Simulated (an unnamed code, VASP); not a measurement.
**HfB in VASP and in the unnamed code**

```
Hf B
1.0
     2.41690    2.41690    0.00000
    -2.41690    2.41690    0.00000
     0.30762    0.30762    4.83380
Hf B
2 2
Direct
  0.50000 0.50000 0.00000
  0.00000 0.00000 0.50000
  0.00000 0.00000 0.00000
  0.50000 0.50000 0.50000
```

Change from the starting cell: shear of c along a, cell held, atoms relaxed: +9.0 %.

Alike in both runs: task single point; functional PBE; k mesh 12 × 12 × 10; occupations gaussian, width 0.1 eV; no spin polarisation.

|  | VASP | unnamed code |
| --- | --- | --- |
| version | VASP 6.6.1 | unnamed code |
| potentials or method | VASP PAW PBE potentials, release 64 (Hf_pv, B), cutoff 520 eV | scalar-relativistic, plane waves, PAW |
| valence electrons in the cell | 26 | 58 |

VASP gave:

| Quantity | Value |
| --- | --- |
| gap on the k mesh at the Fermi level (eV) | none |
| pressure (GPa) | 0.1 |
| traceless stress, the component that is largest in VASP (GPa) | -3.42 |

Q: What did the unnamed code give for the same quantities?

A: gap on the k mesh at the Fermi level (eV): none; pressure (GPa): 0.1; traceless stress, the component that is largest in VASP (GPa): -3.54.

A gap of «none» marks a metal or a gap that the smearing closes. The functional is the same, so the differences come from potentials, cutoffs and numerics. VASP's potentials hold 26 valence electrons a cell and the unnamed code's 58, so a difference there can come from the potentials and not from the codes.

Spin-orbit coupling is off throughout.
